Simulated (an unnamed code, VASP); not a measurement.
## TaV in VASP and in the unnamed code

INCAR

```
PREC = Accurate
ENCUT = 520
EDIFF = 1E-7
ISMEAR = 0
SIGMA = 0.1
LREAL = False
LASPH = True
NELM = 150
ALGO = Normal
ISIF = 2
LWAVE = False
LCHARG = True
ISPIN = 2
MAGMOM = 0 2
LORBIT = 11
LMAXMIX = 4
GGA = PE
LELF = True
LVHAR = True
NBANDS = 23
```

Contents of KPOINTS:

```
regular mesh
0
Gamma
  6 6 6
```

File POSCAR:

```
TaV
1.0
    3.1963756374      0.0000000000      0.0000000000
    0.0000000000      3.1963756374      0.0000000000
    0.0000000000      0.0000000000      3.1963756374
Ta V
1 1
Direct
    0.0000000000      0.0000000000      0.0000000000
    0.5000000000      0.5000000000      0.5000000000
```

Input for the unnamed code:

```yaml
crystal:
  lattice:
    - [3.1963756374, 0.0, 0.0]
    - [0.0, 3.1963756374, 0.0]
    - [0.0, 0.0, 3.1963756374]
  atoms:
    - { symbol: Ta, position: [0.0, 0.0, 0.0] }
    - { symbol: V, position: [0.5, 0.5, 0.5], spin: 2.0 }
basis:
  ecutwfc: 420
kpoints:
  mp_grid: { grid: [6, 6, 6] }
hamiltonian:
  xc: pbe
scf:
  occupations: { method: gaussian, width: 0.1 }
  lower_state_search: "off"
output:
  forces: true
  stress: true
  eigenvalues: true
  populations: true
magnetization:
  spin_polarized: true
```

Alike in both runs: task single point; functional PBE; k mesh 6 × 6 × 6; occupations gaussian, width 0.1 eV; collinear spin.

|  | VASP | unnamed code |
| --- | --- | --- |
| version | VASP 6.6.1 | unnamed code |
| potentials or method | VASP PAW PBE potentials, release 64 (Ta_pv, V_sv) | scalar-relativistic, plane waves, PAW |
| plane-wave cutoff (eV) | 520 | 420 |
| valence electrons in the cell | 24 | 26 |

```tsv
	VASP	unnamed code	unnamed code less VASP
gap on the k mesh at the Fermi level (eV)	none	none	-
pressure (GPa)	-4.0	-4.1	-0.12
net moment per atom (μB)	0.33	0.33	0.000
size of the moment on the site where the two differ most (μB)	0.08	0.07	-0.007
```

Site moments also hang on the region over which each program counts them. A gap of «none» marks a metal or a gap that the smearing closes. VASP's potentials hold 24 valence electrons a cell and the unnamed code's 26, so a difference there can come from the potentials and not from the codes.

Neither program's run includes spin-orbit coupling.

Cost of the runs:

|  | VASP | unnamed code |
| --- | --- | --- |
| wall time | not given | 3 s |
| run on | 1 core | 1 thread |
| processor | Intel Xeon Platinum 8559C (Emerald Rapids) | Arm Neoverse V2 |
| launch command | `mpirun -np 1 vasp_std > vasp.out` | `dft run input.yaml --threads 1 --pin off --max-ram 2560MiB --backend cpu --events-out ev --progress --plain --runs-dir out` |

Each run was timed once on a shared host, so it is rough. A run may also have computed things that aren't shown. The unnamed code was a development build.
